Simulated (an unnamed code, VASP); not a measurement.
**One calculation of TiAl, two programs**

POSCAR

```
TiAl
1.0
    2.9494447982      0.0000000000      0.0000000000
   -1.4747223991      2.5542941223      0.0000000000
    0.0000000000      0.0000000000      4.3833098271
Ti Al
1 1
Direct
    0.0000000000      0.0000000000      0.0000000000
    0.3333333333      0.6666666667      0.5000000000
```

Contents of INCAR.step1:

```
PREC = Accurate
ENCUT = 520
ISMEAR = 0
SIGMA = 0.15
LREAL = F
LASPH = T
NELM = 80
NBANDS = 14
GGA = PE
ALGO = Normal
EDIFF = 1E-4
LWAVE = T
LCHARG = F
```

File INCAR.step2:

```
PREC = Accurate
ENCUT = 520
EDIFF = 1E-6
ISMEAR = 0
SIGMA = 0.15
LREAL = F
LASPH = T
NELM = 80
ALGO = Normal
ISIF = 2
LWAVE = F
LCHARG = F
METAGGA = R2SCAN
LMIXTAU = T
NBANDS = 14
ISTART = 1
```

Contents of KPOINTS:

```
Automatic mesh
0
Gamma
  24 24 14
```

Input for the unnamed code:

```yaml
crystal:
  lattice:
    - [2.9494447982, 0.0, 0.0]
    - [-1.4747223991, 2.5542941223, 0.0]
    - [0.0, 0.0, 4.3833098271]
  atoms:
    - { symbol: Ti, position: [0.0, 0.0, 0.0] }
    - { symbol: Al, position: [0.3333333333, 0.6666666667, 0.5] }
basis:
  ecutwfc: 500
kpoints:
  mp_grid: { grid: [24, 24, 14] }
hamiltonian:
  xc: r2scan
scf:
  occupations: { method: gaussian, width: 0.15 }
output:
  forces: true
  stress: true
  eigenvalues: true
```

Alike in both runs: task single point; functional r2SCAN; k mesh 24 × 24 × 14; occupations gaussian, width 0.15 eV; no spin polarisation.

|  | VASP | unnamed code |
| --- | --- | --- |
| version | VASP 6.6.1 | unnamed code |
| potentials or method | VASP PAW PBE potentials, release 64 (Ti_sv, Al) | scalar-relativistic, plane waves, PAW |
| plane-wave cutoff (eV) | 520 | 500 |
| valence electrons in the cell | 15 | 15 |

```tsv
	VASP	unnamed code	unnamed code less VASP
gap on the k mesh at the Fermi level (eV)	none	none	-
pressure (GPa)	1.7	1.6	-0.10
traceless stress, the component that is largest in VASP (GPa)	7.45	7.45	+0.009
```

VASP's potentials were made for PBE, not for r2SCAN. A gap of «none» marks a metal or a gap that the smearing closes.

Run times:

- unnamed code: 78 s of wall time on 1 thread of an Intel Xeon at 2.5 GHz (Skylake/Cascade Lake), started by `dft run input.yaml --threads 1 --pin off --max-ram 2560MiB --backend cpu --events-out ev --progress --plain --runs-dir out`.

Each run was timed once on a host shared with other jobs, which can slow it. A run may also have computed things that aren't shown. The unnamed code was a development build.
